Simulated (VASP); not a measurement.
A run of VASP 6.6.1:

The input INCAR:

```
PREC = Accurate
ENCUT = 400
EDIFF = 1E-6
ISMEAR = 0
SIGMA = 0.05
LREAL = F
LASPH = T
NELM = 120
ALGO = Normal
ISIF = 2
LWAVE = F
LCHARG = F
LDIPOL = T
IDIPOL = 3
DIPOL = 0.5 0.5 0.357
GGA = PE
IVDW = 12
NBANDS = 26
GGA_COMPAT = F
NELMDL = -8
```

Contents of KPOINTS:

```
Automatic mesh
0
Gamma
  9 9 1
```

File POSCAR:

```
ZnSe
1.0
    4.0653987105      0.0000000000      0.0000000000
   -2.0326993553      3.5207385598      0.0000000000
    0.0000000000      0.0000000000     18.0124956059
Zn Se
2 2
Direct
    0.3333333333      0.6666666667      0.2640526836
    1.0000000000      0.0000000000      0.4642607992
    0.6666666667      0.3333333333      0.2498265703
    0.6666666667      0.3333333333      0.4500346859
```

Potentials or basis: VASP PAW PBE potentials, release 64 (Zn, Se).

Run with:

```console
$ cat potpaw_PBE.64/Zn/POTCAR potpaw_PBE.64/Se/POTCAR > POTCAR
$ mpirun -np 1 vasp_std > vasp.out
```

Hardware: 1 thread of Intel(R) Xeon(R) Platinum 8559C (Emerald Rapids) (shared host).

Question: How long does it take, and how much memory?

Answer: It took 70 s on 1 thread of Intel(R) Xeon(R) Platinum 8559C (Emerald Rapids), on a shared host, peak memory 0.32 GiB. Counts: scf iterations 24, k points 12.
